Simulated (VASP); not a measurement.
Al2O3, 5 atoms in the cell. It takes space group P-6m2 (No. 187, hexagonal). The conventional cell has a = 2.895 Å, b = 2.895 Å, c = 7.120 Å, α = 90.00°, β = 90.00°, γ = 120.00°. Within 2.5 Å of Al (site symmetry 3m) lie 6 O at 1.87 to 2.18 Å. Within 2.5 Å of O (site symmetry 3m) lie 3 Al at 1.87 Å. O (site symmetry -6m2) has 6 Al at 2.18 Å and 12 O at 2.80 to 2.90 Å within 2.9 Å. 

* Program: VASP 6.6.1
* Task: single point
* Functional: revPBE
* Dispersion: D3(BJ)
* Potentials or basis: VASP PAW PBE potentials, release 64 (Al, O)
* Cutoff: 600 eV
* k mesh: 9 × 9 × 4
* Occupations: gaussian, width 0.05 eV
* Spin: no spin polarisation
* Dipole correction: no
* Further INCAR settings: ALGO = Normal; EDIFF = 1e-06; NBANDS = 20

Potentials or basis: VASP PAW PBE potentials, release 64 (Al, O).

Command:

```bash
$ cat potpaw_PBE.64/Al/POTCAR potpaw_PBE.64/O/POTCAR > POTCAR
$ mpirun -np 1 vasp_std > vasp.out
```

Hardware: 1 thread of Intel Xeon 8481C, with other jobs on the host.

Problem. Estimate the wall time of this run.

Solution. It took 28 s on 1 thread of Intel Xeon 8481C, with other jobs on the host, peak memory 0.2 GiB. Counts: scf iterations 14, k points 36.
